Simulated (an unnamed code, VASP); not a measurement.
# Ta5Si in VASP and in the unnamed code

```
Ta Si
1.0
     0.00000    3.58586    3.58586
     3.58586    0.00000    3.58586
     3.58586    3.58586    0.00000
Ta Si
5 1
Direct
  0.25000 0.25000 0.25000
  0.12500 0.62500 0.62500
  0.62500 0.62500 0.62500
  0.62500 0.12500 0.62500
  0.62500 0.62500 0.12500
  0.00000 0.00000 0.00000
```

Change from the starting cell: species swapped into the CaAu5 type (F-43m, No. 216).

Alike in both runs: task relaxation of cell and atoms; functional PBE; k mesh 4 × 4 × 4; occupations gaussian, width 0.1 eV; no spin polarisation.

|  | VASP | unnamed code |
| --- | --- | --- |
| version | VASP 6.6.1 | unnamed code |
| potentials or method | VASP PAW PBE potentials, release 64 (Ta_pv, Si), cutoff 600 eV | scalar-relativistic, plane waves, PAW |
| valence electrons in the cell | 59 | 69 |

|  | VASP | unnamed code | unnamed code less VASP |
| --- | --- | --- | --- |
| gap on the k mesh at the Fermi level, each at its own relaxed structure (eV) | none | none | - |
| relaxed volume (Å³/atom) | 18.73 | 18.71 | -0.023 |
| relaxed cell length with the largest relative difference (Å) | 5.417 | 5.415 | -0.0022 |

A gap of «none» marks a metal or a gap that the smearing closes. VASP's potentials hold 59 valence electrons a cell and the unnamed code's 69, so a difference there can come from the potentials and not from the codes.

The k mesh is coarse, so the values compare programs but aren't converged. Spin-orbit coupling is off throughout. Noted on VASP's run: the volume moved by over 15 %.

How long it took:

- unnamed code: 20 s of wall time on 1 thread of an Arm Neoverse V1, started by `dft run input.yaml --threads 1 --pin off --max-ram 2560MiB --backend cpu --events-out ev --progress --plain --runs-dir out`.

Each run was timed once on a host shared with other jobs, which can slow it. The unnamed code's time covers its whole relaxation, of 6 steps. The unnamed code was a development build. These times show the scale of the cost.
